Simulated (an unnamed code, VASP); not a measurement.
## TiO: VASP beside the unnamed code

Contents of POSCAR:

```
TiO
1.0
    2.8514707066     -0.0186689576      0.0252839089
   -1.4419031449      2.5007213170     -0.0140188111
    0.0493645122     -0.0031040501      5.6366670166
Ti O
2 2
Direct
    0.3630438548      0.6707408381      0.2568738809
    0.6864664936      0.3345497843      0.7217019283
    0.0198768609      0.0681682329     -0.0084931828
    0.0579966001      0.0243690062      0.4966656685
```

File INCAR.step1:

```
PREC = Accurate ; ENCUT = 520
ISMEAR = 0 ; SIGMA = 0.1
LREAL = False ; LASPH = True
NELM = 80 ; NBANDS = 26
GGA = PE ; ALGO = Normal
EDIFF = 1E-4 ; LWAVE = True
LCHARG = False
```

File INCAR.step2:

```
PREC = Accurate ; ENCUT = 520
EDIFF = 1E-6 ; ISMEAR = 0
SIGMA = 0.1 ; LREAL = False
LASPH = True ; NELM = 80
ALGO = Normal ; ISIF = 2
LWAVE = False ; LCHARG = False
METAGGA = R2SCAN ; LMIXTAU = True
NBANDS = 26 ; ISTART = 1
```

File KPOINTS:

```
Automatic mesh
0
Gamma
  4 4 2
```

Input for the unnamed code:

```yaml
crystal:
  lattice:
    - [2.8514707066, -0.0186689576, 0.0252839089]
    - [-1.4419031449, 2.500721317, -0.0140188111]
    - [0.0493645122, -0.0031040501, 5.6366670166]
  atoms:
    - { symbol: Ti, position: [0.3630438548, 0.6707408381, 0.2568738809] }
    - { symbol: Ti, position: [0.6864664936, 0.3345497843, 0.7217019283] }
    - { symbol: O, position: [0.0198768609, 0.0681682329, -0.0084931828] }
    - { symbol: O, position: [0.0579966001, 0.0243690062, 0.4966656685] }
basis:
  ecutwfc: 500
kpoints:
  mp_grid: { grid: [4, 4, 2] }
hamiltonian:
  xc: r2scan
scf:
  occupations: { method: gaussian, width: 0.1 }
output:
  forces: true
  stress: true
  eigenvalues: true
```

Change from the starting cell: kmesh displaced: [4, 4, 2] Gamma-centred.

Alike in both runs: task single point; functional r2SCAN; k mesh 4 × 4 × 2; occupations gaussian, width 0.1 eV; no spin polarisation.

```csv
,VASP,unnamed code
version,VASP 6.6.1,unnamed code
potentials or method,"VASP PAW PBE potentials, release 64 (Ti_sv, O), cutoff 520 eV","scalar-relativistic, plane waves, PAW"
valence electrons in the cell,36,36
```

|  | VASP | unnamed code | unnamed code less VASP |
| --- | --- | --- | --- |
| gap on the k mesh at the Fermi level (eV) | 0.11 | 0.11 | +0.002 |
| least direct gap on the mesh (eV) | 0.40 | 0.40 | -0.001 |
| pressure (GPa) | -3.8 | -5.3 | -1.60 |
| traceless stress, the component that is largest in VASP (GPa) | -2.87 | -3.15 | -0.275 |
| rms of the force components (eV/Å) | 1.177 | 1.158 | -0.0187 |

VASP's potentials were made for PBE, not for r2SCAN. Atom by atom the forces differ by 0.019 eV/Å (rms over components).

The k mesh is coarse, so the values compare programs but aren't converged.

Cost of the runs:

- unnamed code: 6.8 s of wall time on 1 thread of an Arm Neoverse V2, started by `dft run input.yaml --threads 1 --pin off --max-ram 2560MiB --backend cpu --events-out ev --progress --plain --runs-dir out`.

Each time is that of a single run on a shared host, so it is rough. A run may also have computed things that aren't shown. The unnamed code was a development build.
